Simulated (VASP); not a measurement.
# NaCl (P6_3/mmc) in VASP: notebook, part 2 of 2

VASP 6.6.1. Earlier steps stand in the parts before.

## (3) Single point, PBE (23.86 Å³/atom)

This run uses another cell than the first one, of 23.86 Å³/atom.

The input, INCAR:

```
SYSTEM = NaCl
ALGO     = Normal         ! electronic algorithm
EDIFF    = 1E-6           ! SCF threshold, eV
ENCUT    = 520            ! plane-wave cutoff, eV
GGA      = PE             ! functional
ISIF     = 2              ! what is computed and relaxed
ISMEAR   = 0              ! smearing method
LASPH    = .True.         ! aspherical terms in the spheres
LCHARG   = .True.         ! write CHGCAR
LELF     = .True.         ! ELF
LREAL    = .False.        ! projectors in reciprocal space
LVHAR    = .True.       
LWAVE    = .False.        ! write WAVECAR
NBANDS   = 22             ! bands
NELM     = 80             ! most SCF steps
PREC     = Accurate       ! precision mode
SIGMA    = 0.01           ! smearing width, eV
```

The input, KPOINTS:

```
k-points
0
Gamma
  6 6 4
  0 0 0
```

The input, POSCAR:

```
NaCl
1.0
    3.9946249241      0.0000000000      0.0000000000
   -1.9973124621      3.4594466629      0.0000000000
    0.0000000000      0.0000000000      6.9065368849
Na Cl
2 2
Direct
    0.0000000000      0.0000000000      0.0000000000
    0.0000000000      0.0000000000      0.5000000000
    0.3333333333      0.6666666667      0.2500000000
    0.6666666667      0.3333333333      0.7500000000
```

Potentials or basis: VASP PAW PBE potentials, release 64 (Na_pv, Cl).

Started as:

```bash
cat potpaw_PBE.64/Na_pv/POTCAR potpaw_PBE.64/Cl/POTCAR > POTCAR
mpirun -np 1 vasp_std > vasp.out
```

OUTCAR:

```text
SYSTEM = NaCl
   EDIFF = 1E-6
   ENCUT = 520
   GGA = PE
   ISIF = 2
   ISMEAR = 0
   LASPH = .True.
   LREAL = .False.
   NELM = 80
   PREC = Accurate

 ion  position               nearest neighbor table
   1  0.000  0.000  0.000-
   2  0.000  0.000  0.500-
   3  0.333  0.667  0.250-
   4  0.667  0.333  0.750-

  LATTYP: Found a hexagonal cell.
 ALAT       =     3.9946249241
 C/A-ratio  =     1.7289575407

  Lattice vectors:

 A1 = (   3.9946249241,   0.0000000000,   0.0000000000)
 A2 = (  -1.9973124621,   3.4594466629,   0.0000000000)
 A3 = (   0.0000000000,   0.0000000000,   6.9065368849)

Analysis of symmetry for initial positions (statically):
=====================================================================
 Subroutine PRICEL returns:
 Original cell was already a primitive cell.

 Routine SETGRP: Setting up the symmetry group for a
 hexagonal supercell.

 Subroutine GETGRP returns: Found 24 space group operations
 (whereof 12 operations were pure point group operations)
 out of a pool of 24 trial point group operations.

The static configuration has the point symmetry D_3d.
 The point group associated with its full space group is D_6h.

Analysis of symmetry for dynamics (positions and initial velocities):
=====================================================================
 Subroutine PRICEL returns:
 Original cell was already a primitive cell.

 Routine SETGRP: Setting up the symmetry group for a
 hexagonal supercell.

 Subroutine GETGRP returns: Found 24 space group operations
 (whereof 12 operations were pure point group operations)
 out of a pool of 24 trial point group operations.

[... 114 lines left out ...]
   EMIN   =  10.00;   EMAX   =-10.00  energy-range for DOS
   EFERMI =   0.00;   METHOD = LEGACY
   ISMEAR =     0;   SIGMA  =   0.01  broadening in eV -4-tet -1-fermi 0-gaus
   EFERMI_NEDOS =   21; number of points for ismear=-14 and -15
   IALGO  =     38    algorithm
   IMIX   =      4    mixing-type and parameters
     AMIX     =   0.40;   BMIX     =  1.00
     AMIX_MAG =   1.60;   BMIX_MAG =  1.00
  volume/ion in A,a.u.               =      23.86       161.02
  Fermi-wavevector in a.u.,A,eV,Ry     =   1.087794  2.055632 16.099706  1.183295
  Thomas-Fermi vector in A             =   2.223961
   LORBIT       =      0    0 simple, 1 ext, 2 COOP (PROOUT), +10 PAW based schemes
   GGA     = PE    functional components
   LHFCALC =     F    Hartree Fock is set to
   AEXX    =    0.0000 exact exchange contribution
   IVDW    =     0    specifies the selected vdW correction
   LEPSILON=     F    determine dielectric tensor
   LRPA    =     F    only Hartree local field effects (RPA)
 non-spin polarized calculation
 Gauss-broadening in eV      SIGMA  =   0.01
  energy-cutoff  :      520.00
  volume of cell :       95.44
 maximum number of plane-waves:      2623
 NGX is ok and might be reduce to    30

 number of electron      28.0000004 magnetization

 Free energy of the ion-electron system (eV)
  ---------------------------------------------------
  ext. energy  EPLUGINS =         0.00000000
  ---------------------------------------------------
  free energy    TOTEN  =       -13.44940493 eV

  energy without entropy =      -13.44940493  energy(sigma->0) =      -13.44940493

 E-fermi :  -0.9442     XC(G=0):  -7.9001

 val. band max:       -1.0023684623   @ k =   0.0000   0.0000   0.0000
 cond. band min:       3.7874472887   @ k =   0.0000   0.0000   0.0000
 fundamental gap:      4.7898157510
 Fermi energy:        -0.9442269201

 k-point     1 :       0.0000    0.0000    0.0000
  band No.  band energies     occupation
      1     -22.1308      2.00000
      2     -22.0905      2.00000
      3     -22.0905      2.00000
      4     -22.0857      2.00000
      5     -22.0857      2.00000
      6     -22.0819      2.00000
[... 514 lines left out ...]
     21      10.2010      0.00000
     22      10.2010      0.00000

------------------------ aborting loop because EDIFF is reached ----------------------------------------

  FORCE on cell =-STRESS in cart. coord.  units (eV):
  Direction    XX          YY          ZZ          XY          YZ          ZX
  --------------------------------------------------------------------------------------
  -------------------------------------------------------------------------------------
  Total       -0.3965319     -0.3965319     -0.4029340      0.0000000      0.0000000      0.0000000
  in kB       -6.6564977     -6.6564977     -6.7639671      0.0000000      0.0000000      0.0000000
  external PRESSURE =      -6.6923208 kB  Pullay stress =       0.0000000 kB

 VOLUME and BASIS-vectors are now :
 -----------------------------------------------------------------------------
  energy-cutoff  :      520.00
  volume of cell :       95.44
      direct lattice vectors                 reciprocal lattice vectors
     3.994624924  0.000000000  0.000000000     0.250336394  0.144531785  0.000000000
    -1.997312462  3.459446663  0.000000000     0.000000000  0.289063569  0.000000000
     0.000000000  0.000000000  6.906536885     0.000000000  0.000000000  0.144790366

 POSITION                                       TOTAL-FORCE (eV/Angst)
 -----------------------------------------------------------------------------------
      0.00000      0.00000      0.00000        -0.000000      0.000000     -0.000000
      0.00000      0.00000      3.45327        -0.000000      0.000000     -0.000000
     -0.00000      2.30630      1.72663        -0.000000      0.000000      0.000000
      1.99731      1.15315      5.17990         0.000000     -0.000000     -0.000000
 -----------------------------------------------------------------------------------
    total drift:                               -0.000000      0.000000     -0.000000

  FREE ENERGIE OF THE ION-ELECTRON SYSTEM (eV)
  ---------------------------------------------------
  free  energy   TOTEN  =       -13.4494049274 eV

  energy  without entropy=      -13.4494049274  energy(sigma->0) =      -13.44940493
```

OSZICAR:

```text
N       E                     dE             d eps       ncg     rms          rms(c)
DAV:   1     0.265661555361E+03    0.26566E+03   -0.13699E+04   946   0.127E+03
DAV:   2     0.116565830346E+02   -0.25400E+03   -0.23977E+03  1092   0.353E+02
DAV:   3    -0.131870307259E+02   -0.24844E+02   -0.24670E+02  1140   0.110E+02
DAV:   4    -0.138583648056E+02   -0.67133E+00   -0.67048E+00  1088   0.204E+01
DAV:   5    -0.138776816332E+02   -0.19317E-01   -0.19316E-01  1208   0.330E+00    0.304E+00
DAV:   6    -0.134628940090E+02    0.41479E+00   -0.78667E-01  1088   0.425E+00    0.225E+00
DAV:   7    -0.134366067346E+02    0.26287E-01   -0.16300E-01  1124   0.196E+00    0.157E+00
DAV:   8    -0.134492570476E+02   -0.12650E-01   -0.22762E-02   984   0.114E+00    0.397E-01
DAV:   9    -0.134489426005E+02    0.31445E-03   -0.74531E-04  1200   0.181E-01    0.147E-01
DAV:  10    -0.134494045367E+02   -0.46194E-03   -0.74633E-04   996   0.174E-01    0.318E-02
DAV:  11    -0.134494043116E+02    0.22505E-06   -0.16372E-05  1362   0.360E-02    0.134E-02
DAV:  12    -0.134494049274E+02   -0.61573E-06   -0.39355E-06   882   0.160E-02
   1 F= -.13449405E+02 E0= -.13449405E+02  d E =-.163300E-18
```

stdout:

```text
POSCAR found type information on POSCAR NaCl
 POSCAR found :  2 types and       4 ions
 scaLAPACK will be used
 LDA part: xc-table for (Slater+PW92), standard interpolation
 POSCAR, INCAR and KPOINTS ok, starting setup
 FFT: planning ... GRIDC
 FFT: planning ... GRID_SOFT
 FFT: planning ... GRID
 WAVECAR not read
 entering main loop
```

It took 15 s on 1 thread of Intel Xeon 6975P-C (Granite Rapids), shared host; peak memory 0.21 GiB.

Results:

```yaml
Free_energy: -13.4494 eV
Pressure: -0.7 GPa
Band_gap_on_the_k_mesh: 4.79 eV
```

A k mesh can miss the band edges.
